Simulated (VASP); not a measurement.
A run of VASP 6.6.1:

INCAR

```
SYSTEM = Si2P3
  PREC = Accurate
  ENCUT = 600
  EDIFF = 1E-6
  ISMEAR = 0
  SIGMA = 0.1
  LREAL = .False.
  LASPH = .True.
  NELM = 80
  ALGO = Normal
  ISIF = 3
  LWAVE = .False.
  LCHARG = .False.
  GGA = PE
  IBRION = 2
  NSW = 90
  EDIFFG = -0.04
```

Contents of KPOINTS:

```
Automatic mesh
0
Gamma
  4 4 4
  0 0 0
```

Contents of POSCAR:

```
Si2P3
1.0
    4.7607314800      0.0000000000      0.0000000000
    0.0000000000      4.7607314800      0.0000000000
    0.0000000000      0.0000000000      4.7607314800
Si P
2 3
Direct
    0.0000000000      0.0000000000      0.0000000000
    0.5000000000      0.5000000000      0.5000000000
    0.5000000000      0.0000000000      0.0000000000
    0.0000000000      0.5000000000      0.0000000000
    0.0000000000      0.0000000000      0.5000000000
```

Potentials or basis: VASP PAW PBE potentials, release 64 (Si, P).

Run with:

```sh
$ cat potpaw_PBE.64/Si/POTCAR potpaw_PBE.64/P/POTCAR > POTCAR
$ mpirun -np 1 vasp_std > vasp.out
```

Hardware: 1 thread of Intel(R) Xeon(R) Platinum 8259CL CPU @ 2.50GHz (Skylake/Cascade Lake), with other jobs on the host.

Q: How long does it take, and how much memory?

A: It took 48 s on 1 thread of Intel(R) Xeon(R) Platinum 8259CL CPU @ 2.50GHz (Skylake/Cascade Lake) (shared host), peak memory 0.23 GiB. Counts: scf iterations 28, k points 10, ion steps 3.
